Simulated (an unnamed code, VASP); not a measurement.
## Two plane-wave programs on HfMg3Cu

File INCAR:

```
SYSTEM = HfMg3Cu
ALGO = Normal
EDIFF = 1E-6
EDIFFG = -0.04
ENCUT = 600
GGA = PE
IBRION = 2
ISIF = 3
ISMEAR = 0
LASPH = .True.
LCHARG = .False.
LREAL = .False.
LWAVE = .False.
NELM = 80
NSW = 90
PREC = Accurate
SIGMA = 0.1
```

File KPOINTS:

```
k-points
0
Gamma
  4 4 4
  0 0 0
```

Contents of POSCAR:

```
HfMg3Cu
1.0
    4.2395376900      0.0000000000      0.0000000000
    0.0000000000      4.2395376900      0.0000000000
    0.0000000000      0.0000000000      5.3804376000
Mg Hf Cu
3 1 1
Direct
    0.5000000000      0.5000000000      0.5000000000
    0.0000000000      0.0000000000      0.3169378900
    0.0000000000      0.0000000000      0.6830621100
    0.5000000000      0.5000000000      0.0000000000
    0.0000000000      0.0000000000      0.0000000000
```

Input for the unnamed code:

```yaml
crystal:
  lattice:
    - [4.23953769, 0.0, 0.0]
    - [0.0, 4.23953769, 0.0]
    - [0.0, 0.0, 5.3804376]
  atoms:
    - { symbol: Mg, position: [0.5, 0.5, 0.5] }
    - { symbol: Mg, position: [0.0, 0.0, 0.31693789] }
    - { symbol: Mg, position: [0.0, 0.0, 0.68306211] }
    - { symbol: Hf, position: [0.5, 0.5, 0.0] }
    - { symbol: Cu, position: [0.0, 0.0, 0.0] }
basis:
  ecutwfc: 420
kpoints:
  mp_grid: { grid: [4, 4, 4] }
hamiltonian:
  xc: pbe
scf:
  occupations: { method: gaussian, width: 0.1 }
  lower_state_search: "off"
output:
  forces: true
  stress: true
  eigenvalues: true
relax:
  adjacent_minimum: "off"
  f_tol: 0.04
  max_steps: 70
  cell: { stress_tol: 0.4 }
```

Alike in both runs: task relaxation of cell and atoms; functional PBE; k mesh 4 × 4 × 4; occupations gaussian, width 0.1 eV; no spin polarisation.

```csv
,VASP,unnamed code
version,VASP 6.6.1,unnamed code
potentials or method,"VASP PAW PBE potentials, release 64 (Mg, Hf_pv, Cu)","scalar-relativistic, plane waves, PAW"
plane-wave cutoff (eV),600,420
valence electrons in the cell,27,75
```

```csv
,VASP,unnamed code,unnamed code less VASP
"gap on the k mesh at the Fermi level, each at its own relaxed structure (eV)",none,none,-
relaxed volume (Å³/atom),22.11,22.37,+0.257
relaxed length of the cell vector where the two differ most in proportion (Å),8.191,8.295,+0.1041
```

A gap of «none» marks a metal or a gap that the smearing closes. VASP's potentials hold 27 valence electrons a cell and the unnamed code's 75, so a difference there can come from the potentials and not from the codes.

The k mesh is coarse, so the values compare programs but aren't converged. Neither program's run includes spin-orbit coupling.

How long it took:

- unnamed code: 101 s of wall time on 1 thread of an Intel Xeon at 2.7 GHz, started by `dft run input.yaml --threads 1 --pin off --max-ram 2560MiB --backend cpu --events-out ev --progress --plain --runs-dir out`.

Each time is that of a single run on a host shared with other jobs, which can slow it. The unnamed code's time covers its whole relaxation, of 20 steps. The unnamed code was a development build. These times show the scale of the cost.
